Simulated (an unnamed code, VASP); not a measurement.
ScAs4 in VASP and in the unnamed code

```xyz
5
Lattice="-3.6993 3.6993 1.8304 3.6993 -3.6993 1.8304 3.6993 3.6993 -1.8304" Properties=species:S:1:pos:R:3 pbc="T T T"
Sc    0.0000    0.0000    0.0000
As    1.4687    4.7707    0.0000
As    2.2305   -1.0714    1.8304
As    2.6279    1.4687    0.0000
As    1.0714    2.2305    1.8304
```

Change from the starting cell: species swapped into the VAu4 type (I4/m, No. 87).

Alike in both runs: functional PBE; k mesh 6 × 6 × 6; occupations gaussian, width 0.1 eV; no spin polarisation.

The unnamed code relaxed the structure, and its values are those at the end. VASP's run is a single point on that final structure, the one shown.

|  | VASP | unnamed code |
| --- | --- | --- |
| version | VASP 6.6.1 | unnamed code |
| potentials or method | VASP PAW PBE potentials, release 64 (Sc_sv, As) | scalar-relativistic, plane waves, PAW |
| plane-wave cutoff (eV) | 500 | 420 |
| valence electrons in the cell | 31 | 71 |

```tsv
	VASP	unnamed code	unnamed code less VASP
gap on the k mesh at the Fermi level (eV)	none	none	-
pressure (GPa)	0.3	0.0	-0.25
rms of the force components (eV/Å)	0.026	0.001	-0.0242
```

A gap of «none» marks a metal or a gap that the smearing closes. The functional is the same, so the differences come from potentials, cutoffs and numerics. VASP's potentials hold 31 valence electrons a cell and the unnamed code's 71, so a difference there can come from the potentials and not from the codes.

How long it took:

|  | VASP | unnamed code |
| --- | --- | --- |
| wall time | not given | 213 s |
| run on | 1 core | 1 thread |
| processor | virtual AMD Turin | Intel Xeon at 2.5 GHz (Skylake/Cascade Lake) |
| launch command | `mpirun -np 1 vasp_std > vasp.out` | `dft run input.yaml --threads 1 --pin off --max-ram 2560MiB --backend cpu --events-out ev --progress --plain --runs-dir out` |

Each run was timed once on a host shared with other jobs, which can slow it. The unnamed code's time covers its whole relaxation, of 9 steps. The unnamed code was a development build. These times show the scale of the cost.
